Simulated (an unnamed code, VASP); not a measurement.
# BAs: VASP beside the unnamed code

File INCAR:

```
PREC = Accurate
ENCUT = 520
EDIFF = 1E-6
ISMEAR = 0
SIGMA = 0.05
LREAL = F
LASPH = T
NELM = 80
ALGO = Normal
ISIF = 2
LWAVE = F
LCHARG = F
GGA = PE
NBANDS = 11
```

File KPOINTS:

```
Automatic mesh
0
Gamma
  12 12 12
```

Contents of POSCAR:

```
BAs
1.0
    0.0000000000      2.3885000000      2.3885000000
    2.3885000000      0.0000000000      2.3885000000
    2.3885000000      2.3885000000      0.0000000000
B As
1 1
Direct
    0.0000000000      0.0000000000      0.0000000000
    0.2247107003      0.2798362562      0.2374119466
```

Input for the unnamed code:

```yaml
crystal:
  lattice:
    - [0.0, 2.3885, 2.3885]
    - [2.3885, 0.0, 2.3885]
    - [2.3885, 2.3885, 0.0]
  atoms:
    - { symbol: B, position: [0.0, 0.0, 0.0] }
    - { symbol: As, position: [0.2247107003, 0.2798362562, 0.2374119466] }
basis:
  ecutwfc: 420
  fft_grid_basis: typed
kpoints:
  mp_grid: { grid: [12, 12, 12] }
hamiltonian:
  xc: pbe
scf:
  occupations: { method: gaussian, width: 0.05 }
output:
  forces: true
  stress: true
  eigenvalues: true
  bader: true
  write_density: true
  volumetric_format: npy
```

Alike in both runs: task single point; functional PBE; k mesh 12 × 12 × 12; occupations gaussian, width 0.05 eV; no spin polarisation.

|  | VASP | unnamed code |
| --- | --- | --- |
| version | VASP 6.6.1 | unnamed code |
| potentials or method | VASP PAW PBE potentials, release 64 (B, As), cutoff 520 eV | scalar-relativistic, plane waves, PAW |
| valence electrons in the cell | 8 | 18 |

```csv
,VASP,unnamed code,unnamed code less VASP
gap on the k mesh at the Fermi level (eV),0.42,0.43,+0.011
pressure (GPa),4.1,3.4,-0.67
"traceless stress, the component that is largest in VASP (GPa)",4.18,4.00,-0.181
rms of the force components (eV/Å),1.007,0.992,-0.0144
```

Atom by atom the forces differ by 0.014 eV/Å (rms over components). The functional is the same, so the differences come from potentials, cutoffs and numerics. VASP's potentials hold 8 valence electrons a cell and the unnamed code's 18, so a difference there can come from the potentials and not from the codes.

Cost of the runs:

|  | VASP | unnamed code |
| --- | --- | --- |
| wall time | not given | 51 s |
| run on | 1 core | 1 thread |
| processor | Intel Xeon 8259CL | Arm Neoverse V2 |
| launch command | `mpirun -np 1 vasp_std > vasp.out` | `dft run input.yaml --threads 1 --pin off --max-ram 2560MiB --backend cpu --events-out ev --progress --plain --runs-dir out` |

Each run was timed once on a host shared with other jobs, which can slow it. A time includes anything else that the run computed. The unnamed code was a development build. These times show the scale of the cost.
